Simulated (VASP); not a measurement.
# Fe (Fm-3m) in VASP: a series of runs, part 2 of 2

VASP 6.6.1. The steps go on from the part before.

## Step 3: Single point, r2SCAN (volume scaled by 0.92)

The input, POSCAR:

```
Fe
1.0
    0.0000000000      1.6594987677      1.6594987677
    1.6594987677      0.0000000000      1.6594987677
    1.6594987677      1.6594987677      0.0000000000
Fe
1
Direct
    0.0000000000      0.0000000000      0.0000000000
```

The input, INCAR.step1:

```
ALGO = Normal ; EDIFF = 1E-4
ENCUT = 520 ; GGA = PE
ISMEAR = -1 ; LASPH = True
LCHARG = False ; LREAL = False
LWAVE = True ; NBANDS = 10
NELM = 60 ; PREC = Accurate
SIGMA = 0.1
```

The input, INCAR.step2:

```
ALGO = Normal ; EDIFF = 1E-6
ENCUT = 520 ; ISIF = 2
ISMEAR = -1 ; ISTART = 1
LASPH = True ; LCHARG = False
LMIXTAU = True ; LREAL = False
LWAVE = False ; METAGGA = R2SCAN
NBANDS = 10 ; NELM = 60
PREC = Accurate ; SIGMA = 0.1
```

The input, KPOINTS:

```
k-points
0
Gamma
  18 18 18
```

Potentials or basis: VASP PAW PBE potentials, release 64 (Fe).

Launch:

```bash
$ cat potpaw_PBE.64/Fe/POTCAR > POTCAR
$ cp INCAR.step1 INCAR
$ mpirun -np 1 vasp_std > vasp.out
$ cp INCAR.step2 INCAR
$ mpirun -np 1 vasp_std > vasp.out
```

OUTCAR:

```text
EDIFF = 1E-6
   ENCUT = 520
   ISIF = 2
   ISMEAR = -1
   ISTART = 1
   LASPH = True
   LREAL = False
   METAGGA = R2SCAN
   NELM = 60
   PREC = Accurate

 ion  position               nearest neighbor table
   1  0.000  0.000  0.000-

  LATTYP: Found a face centered cubic cell.
 ALAT       =     3.3189975354

  Lattice vectors:

 A1 = (   0.0000000000,   1.6594987677,   1.6594987677)
 A2 = (   1.6594987677,   0.0000000000,   1.6594987677)
 A3 = (   1.6594987677,   1.6594987677,   0.0000000000)

Analysis of symmetry for initial positions (statically):
=====================================================================
 Subroutine PRICEL returns:
 Original cell was already a primitive cell.

 Routine SETGRP: Setting up the symmetry group for a
 face centered cubic supercell.

 Subroutine GETGRP returns: Found 48 space group operations
 (whereof 48 operations were pure point group operations)
 out of a pool of 48 trial point group operations.

The static configuration has the point symmetry O_h .

[... 154 lines left out ...]
  free energy    TOTEN  =       -13.55755442 eV

  energy without entropy =      -13.51081604  energy(sigma->0) =      -13.53418523

 E-fermi :   7.9855     XC(G=0): -15.7968

 val. band max:        7.9686506831   @ k =  -0.2778   0.1111   0.0000
 cond. band min:       7.9860367368   @ k =   0.1667   0.0556   0.0000
 fundamental gap:      0.0173860537
 Fermi energy:         7.9854510023

 k-point     1 :       0.0000    0.0000    0.0000
  band No.  band energies     occupation
      1      -2.0006      2.00000
      2       6.0295      2.00000
      3       6.0295      2.00000
      4       6.0295      2.00000
      5       7.9013      1.39771
      6       7.9013      1.39771
      7      33.3335      0.00000
      8      40.1611      0.00000
      9      40.1611      0.00000
     10      40.1612      0.00000
[... 287 lines left out ...]
 k-point    24 :      -0.2222    0.0556    0.0000
  band No.  band energies     occupation
      1       0.5826      2.00000
      2       5.2992      2.00000
      3       6.3426      2.00000
      4       6.4381      2.00000
      5       7.7472      1.83095
      6       8.3242      0.06539
      7      27.0476      0.00000
      8      33.2472      0.00000
      9      37.9023      0.00000
     10      40.7557      0.00000

 [... further k-points ...]
[... 5 lines left out ...]
  --------------------------------------------------------------------------------------
  -------------------------------------------------------------------------------------
  Total        1.8449394      1.8449394      1.8449394      0.0000000      0.0000000      0.0000000
  in kB      323.3939452    323.3939452    323.3939452      0.0000000      0.0000000      0.0000000
  external PRESSURE =     323.3939452 kB  Pullay stress =       0.0000000 kB

 VOLUME and BASIS-vectors are now :
 -----------------------------------------------------------------------------
  energy-cutoff  :      520.00
  volume of cell :        9.14
      direct lattice vectors                 reciprocal lattice vectors
     0.000000000  1.659498768  1.659498768    -0.301295795  0.301295795  0.301295795
     1.659498768  0.000000000  1.659498768     0.301295795 -0.301295795  0.301295795
     1.659498768  1.659498768  0.000000000     0.301295795  0.301295795 -0.301295795

 POSITION                                       TOTAL-FORCE (eV/Angst)
 -----------------------------------------------------------------------------------
      0.00000      0.00000      0.00000         0.000000     -0.000000      0.000000
 -----------------------------------------------------------------------------------
    total drift:                                0.000000     -0.000000     -0.000000

  FREE ENERGIE OF THE ION-ELECTRON SYSTEM (eV)
  ---------------------------------------------------
  free  energy   TOTEN  =       -13.5575544160 eV

  energy  without entropy=      -13.5108160414  energy(sigma->0) =      -13.53418523
```

OUTCAR.step1:

```text
EDIFF = 1E-4
   ENCUT = 520
   GGA = PE
   ISMEAR = -1
   LASPH = True
[... 527 lines left out ...]

 POSITION                                       TOTAL-FORCE (eV/Angst)
 -----------------------------------------------------------------------------------
      0.00000      0.00000      0.00000        -0.000000      0.000000     -0.000000
 -----------------------------------------------------------------------------------
    total drift:                                0.000000     -0.000000     -0.000000

  FREE ENERGIE OF THE ION-ELECTRON SYSTEM (eV)
  ---------------------------------------------------
  free  energy   TOTEN  =        -7.9718594329 eV

  energy  without entropy=       -7.9236958807  energy(sigma->0) =       -7.94777766
```

OSZICAR.step1:

```text
N       E                     dE             d eps       ncg     rms          rms(c)
DAV:   1     0.169956328732E+02    0.16996E+02   -0.44582E+03  4158   0.112E+03
DAV:   2    -0.888612926566E+01   -0.25882E+02   -0.24338E+02  3952   0.135E+02
DAV:   3    -0.940266540131E+01   -0.51654E+00   -0.51205E+00  4318   0.237E+01
DAV:   4    -0.940438448153E+01   -0.17191E-02   -0.17189E-02  4194   0.126E+00
DAV:   5    -0.940439436148E+01   -0.98799E-05   -0.98801E-05  3986   0.946E-02    0.138E+01
DAV:   6    -0.805612399535E+01    0.13483E+01   -0.95204E+00  4222   0.503E+01    0.108E+00
DAV:   7    -0.799379303888E+01    0.62331E-01   -0.24900E-01  4300   0.826E+00    0.975E-01
DAV:   8    -0.797571867382E+01    0.18074E-01   -0.72803E-03  5460   0.683E-01    0.365E-01
DAV:   9    -0.797188136771E+01    0.38373E-02   -0.21389E-03  4936   0.341E-01    0.549E-02
DAV:  10    -0.797185943285E+01    0.21935E-04   -0.22141E-05  2072   0.593E-02
   1 F= -.79718594E+01 E0= -.79477777E+01  d E =-.481636E-01
```

Run time: 36 s. Hardware: 1 thread of Intel Xeon Platinum 8488C (Sapphire Rapids), shared host; peak memory 0.13 GiB.

What came out:

```
Free energy            : -13.5576 eV
Pressure               : 32.3 GPa
Band gap on the k mesh : zero (band 4 reaches 9.56 eV, above the bottom of band 5 at 7.13 eV)
```

Caveat: the PAW data sets were made with another functional, which shifts forces and pressure a little; the run has no spin polarisation. Spin polarisation is off, so any magnetic state and its effect on volume and gap are missing.
